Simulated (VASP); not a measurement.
The system is Ti3Nb.

```
Ti Nb
1.0
     4.13343    0.00000    0.00000
     0.00000    4.13343    0.00000
     0.00000    0.00000    4.13343
Ti Nb
3 1
Direct
  0.00000 0.50000 0.50000
  0.50000 0.00000 0.50000
  0.50000 0.50000 0.00000
  0.00000 0.00000 0.00000
```

Base run:

- Program: VASP 6.6.1
- Functional: BLYP
- Potentials or basis: VASP PAW PBE potentials, release 64 (Ti_sv, Nb_sv)
- Cutoff: 500 eV
- k mesh: 6 × 6 × 6
- Occupations: fermi-dirac, width 0.05 eV
- Spin: no spin polarisation

Its results: band gap on the k mesh zero (an odd number of electrons rules out a gap without spin polarisation); pressure 2.9 GPa.

**Question.** The run is repeated on the same cell with these changes: functional from BLYP to PBEsol. What comes out?

**Answer.** Band gap on the k mesh zero (an odd number of electrons rules out a gap without spin polarisation); pressure -5.4 GPa.

PBEsol binds more tightly than BLYP, so the same cell stands under less pressure.

Caveats: the PAW data sets were made with another functional, which shifts forces and pressure a little; the cell stands under tension (at least some runs).

Wall time of the runs with 4 atoms in the input: PBEsol single point, 25 s; BLYP single point, 44 s. They ran on one MPI rank of Intel Xeon 8481C. Launch command: `mpirun -np 1 vasp_std > vasp.out`. This isn't a like-for-like benchmark. The hosts were shared with other jobs.
